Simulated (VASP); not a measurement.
Write the native input for VASP 6.6.1 that does the following.

* Task: relaxation of cell and atoms
* Functional: PBEsol
* Dispersion: D3(BJ)
* Potentials or basis: VASP PAW PBE potentials, release 64 (P)
* Cutoff: 500 eV
* k mesh: 20 × 20 × 20
* Occupations: gaussian, width 0.1 eV
* Spin: no spin polarisation
* Target pressure: 200 GPa
* Dipole correction: no
* Further INCAR settings: ALGO = Normal; EDIFF = 1e-07; IBRION = 2; EDIFFG = -0.004; NSW = 70; ISIF = 3

The structure of P lies in POSCAR:

```
P
1.0
    2.0200329781      0.0000000000      0.0000000000
    0.0000000000      2.0200329781      0.0000000000
    0.0000000000      0.0000000000      2.0200329781
P
1
Direct
    0.0000000000      0.0000000000      0.0000000000
```

This isn't the form of P at room conditions, which is orthorhombic.

One way to write it, as run:

INCAR

```
SYSTEM = P
  PREC = Accurate
  ENCUT = 500
  EDIFF = 1E-7
  ISMEAR = 0
  SIGMA = 0.1
  LREAL = .FALSE.
  LASPH = .TRUE.
  NELM = 120
  ALGO = Normal
  ISIF = 3
  LWAVE = .FALSE.
  LCHARG = .FALSE.
  GGA = PS
  IVDW = 12
  IBRION = 2
  NSW = 70
  EDIFFG = -0.004
  PSTRESS = 2000.0
  GGA_COMPAT = .FALSE.
  NELMIN = 4
```

KPOINTS

```
regular mesh
0
G
  20 20 20
  0 0 0
```

Potentials or basis: VASP PAW PBE potentials, release 64 (P).

Launch:

```sh
$ cat potpaw_PBE.64/P/POTCAR > POTCAR
$ mpirun -np 1 vasp_std > vasp.out
```

Results of the run:

```json
{
  "Relaxed volume": "8.24 Å³/atom",
  "Relaxed cell": "a = 2.020 Å, b = 2.020 Å, c = 2.020 Å, α = 90.00°, β = 90.00°, γ = 90.00°",
  "Space group after relaxing (to 0.1 Å)": "Pm-3m (No. 221)",
  "Energy change on relaxing (the run minimises the enthalpy)": "+3.6 meV/atom",
  "Ionic steps": "3",
  "Pressure after relaxing": "200.0 GPa",
  "Band gap on the k mesh": "zero (an odd number of electrons rules out a gap without spin polarisation)",
  "Dispersion energy per atom": "-0.697 eV"
}
```

Caveat: the cell is relaxed towards a set pressure, so the run minimises the enthalpy, not the energy; the PAW data sets were made with another functional, which shifts forces and pressure a little; an odd number of electrons without spin polarisation forces a metal; a magnetic or distorted state may lie lower.

It took 21 s on 1 thread of Intel Xeon 8481C, with other jobs on the host, peak memory 0.13 GiB.
